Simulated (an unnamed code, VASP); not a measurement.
# Two plane-wave programs on Li2MgSiTe4

```
Li Mg Si Te
1.0
    -3.21597    3.21597    5.97215
     3.21597   -3.21597    5.97215
     3.21597    3.21597   -5.97215
Li Mg Si Te
2 1 1 4
Direct
  0.00000 0.00000 0.00000
  0.75000 0.25000 0.50000
  0.25000 0.75000 0.50000
  0.50000 0.50000 0.00000
  0.14780 0.60459 0.99246
  0.39541 0.38787 0.54321
  0.61213 0.15534 0.00754
  0.84466 0.85220 0.45679
```

Alike in both runs: task single point; functional PBE; k mesh 6 × 6 × 6; no spin polarisation.

|  | VASP | unnamed code |
| --- | --- | --- |
| version | VASP 6.6.1 | unnamed code |
| potentials or method | VASP PAW PBE potentials, release 64 (Li_sv, Mg, Si, Te) | plane waves, PAW |
| plane-wave cutoff (eV) | 520 | 420 |
| occupations | gaussian, width 0.01 eV | fixed |
| valence electrons in the cell | 36 | 84 |

The unnamed code gave:

```
gap on the k mesh at the Fermi level (eV) : 1.82
rms of the force components (eV/Å)        : 0.061
```

Problem. Which values does VASP return?

Solution. gap on the k mesh at the Fermi level (eV): 1.82; rms of the force components (eV/Å): 0.068.

Atom by atom the forces differ by 0.008 eV/Å (rms over components). VASP's potentials hold 36 valence electrons a cell and the unnamed code's 84, so a difference there can come from the potentials and not from the codes.

Spin-orbit coupling is off throughout. Noted on VASP's run: the cutoff is under 1.25 times that of the potentials, so the pressure is a little rough.

Time and hardware:

|  | VASP | unnamed code |
| --- | --- | --- |
| wall time | not given | 28 s |
| run on | 1 core | 2 threads |
| processor | virtual AMD Turin | Arm Neoverse V2 |
| launch command | `mpirun -np 1 vasp_std > vasp.out` | `dft run input.yaml --threads 2 --pin off --max-ram 3686MiB --backend cpu --events-out ev --progress --plain --runs-dir out` |

Each time is that of a single run on a shared host, so it is rough. A run may also have computed things that aren't shown. The unnamed code was a development build. These times show the scale of the cost.
